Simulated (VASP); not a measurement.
## Mn: single point with r2SCAN

Crystal: Mn.

```xyz
4
Lattice="3.6672 0.0000 0.0000 -1.8336 3.1759 0.0000 0.0000 0.0000 4.2909" Properties=species:S:1:pos:R:3 pbc="T T T"
Mn    0.0000    0.0000    1.0727
Mn    0.0000    0.0000    3.2181
Mn    0.0000    2.1173    3.2181
Mn    1.8336    1.0586    1.0727
```

```yaml
Program: VASP 6.6.1
Task: single point
Functional: r2SCAN
Potentials_or_basis: VASP PAW PBE potentials, release 64 (Mn_pv)
Cutoff: 520 eV
k_mesh: 15 × 15 × 12
Occupations: gaussian, width 0.1 eV
Spin: no spin polarisation
Dipole_correction: no
Further_INCAR_settings: ALGO = Normal; EDIFF = 1e-06; NBANDS = 34
```

```
Pressure               : 1.2 GPa
Band gap on the k mesh : zero (band 26 reaches 9.23 eV, above the bottom of band 27 at 8.05 eV)
```

Stress tensor (GPa, compression positive):
```
1.40 0.00 0.00
0.00 1.40 0.00
0.00 0.00 0.66
```

Levels at points of the mesh, in eV from the Fermi level:
| k point | band 22 | band 23 | band 24 | band 25 | band 26 | band 27 | band 28 | band 29 | band 30 | band 31 |
| --- | --- | --- | --- | --- | --- | --- | --- | --- | --- | --- |
| (0.00, 0.00, 0.00) | -1.46 | -1.46 | -1.06 | -1.06 | -0.74 | -0.74 | -0.24 | -0.21 | 0.97 | 0.97 |
| (0.00, 0.00, 0.50) | -1.64 | -1.64 | -1.64 | -0.59 | -0.59 | -0.59 | -0.59 | 0.25 | 0.25 | 0.63 |

Wall time 15 min on 1 thread of Intel(R) Xeon(R) Platinum 8488C (Sapphire Rapids), with other jobs on the host, peak memory 0.33 GiB.

Caveat: the PAW data sets were made with another functional, which shifts forces and pressure a little; the run has no spin polarisation. Spin polarisation is off, so any magnetic state and its effect on volume and gap are missing.
